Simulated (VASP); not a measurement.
AlPt, 2 atoms in the cell. The structure is cubic, space group Pm-3m (No. 221). The conventional cell has a = 3.065 Å, b = 3.065 Å, c = 3.065 Å, α = 90.00°, β = 90.00°, γ = 90.00°. Al (site symmetry m-3m) has 8 Pt at 2.65 Å and 6 Al at 3.07 Å within 3.5 Å. Within 3.5 Å of Pt (site symmetry m-3m) lie 8 Al at 2.65 Å and 6 Pt at 3.07 Å. 

| Item | Value |
| --- | --- |
| Program | VASP 6.6.1 |
| Task | single point |
| Functional | r2SCAN |
| Potentials or basis | VASP PAW PBE potentials, release 64 (Al, Pt) |
| Cutoff | 550 eV |
| k mesh | 7 × 7 × 7 |
| Occupations | gaussian, width 0.1 eV |
| Spin | no spin polarisation |
| Dipole correction | no |
| Further INCAR settings | ALGO = Normal; EDIFF = 1e-06; NBANDS = 14 |

Potentials or basis: VASP PAW PBE potentials, release 64 (Al, Pt).

The run is started by

```sh
$ cat potpaw_PBE.64/Al/POTCAR potpaw_PBE.64/Pt/POTCAR > POTCAR
$ cp INCAR.step1 INCAR
$ mpirun -np 1 vasp_std > vasp.out
$ cp INCAR.step2 INCAR
$ mpirun -np 1 vasp_std > vasp.out
```

Hardware: 1 thread of Intel(R) Xeon(R) Processor (Emerald Rapids), with other jobs on the host.

Question: Estimate the wall time of this run.

Answer: Wall time 36 s on 1 thread of Intel(R) Xeon(R) Processor (Emerald Rapids) (shared host), peak memory 0.15 GiB. Counts: k points 20.
